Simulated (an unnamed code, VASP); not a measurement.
## One calculation of LaYbBi2O4, two programs

```
Bi O La Yb
1.0
     3.91173    0.00000    0.00000
     0.00000    3.91173    0.00000
     0.00000    0.00000    9.25155
Bi O La Yb
2 4 1 1
Direct
  0.50000 0.50000 0.72840
  0.50000 0.50000 0.27160
  0.50000 0.00000 0.84700
  0.00000 0.50000 0.84700
  0.50000 0.00000 0.15300
  0.00000 0.50000 0.15300
  0.00000 0.00000 0.00000
  0.00000 0.00000 0.50000
```

Alike in both runs: task single point; functional r2SCAN; k mesh 6 × 6 × 3; occupations gaussian, width 0.011 eV; no spin polarisation; Hubbard terms La d U = 6.93 eV, O p U = 3.54 eV.

|  | VASP | unnamed code |
| --- | --- | --- |
| version | VASP 6.6.1 | unnamed code |
| potentials or method | VASP PAW PBE potentials, release 64 (Bi_d, O, La, Yb) | PAW plane waves |
| plane-wave cutoff (eV) | 800 | 500 |
| valence electrons in the cell | 89 | 89 |

```csv
,VASP,unnamed code,unnamed code less VASP
pressure (GPa),13.6,13.7,+0.02
"traceless stress, the component that is largest in VASP (GPa)",-0.74,0.00,+0.743
rms of the force components (eV/Å),0.468,0.598,+0.1304
```

VASP's potentials were made for PBE, not for r2SCAN. The programs project onto different local orbitals, so the same U acts differently, and such runs can settle in different states. Atom by atom the forces differ by 0.214 eV/Å (rms over components). The unnamed code's warnings: filled band counts differ across k points.

Spin-orbit coupling is off throughout.
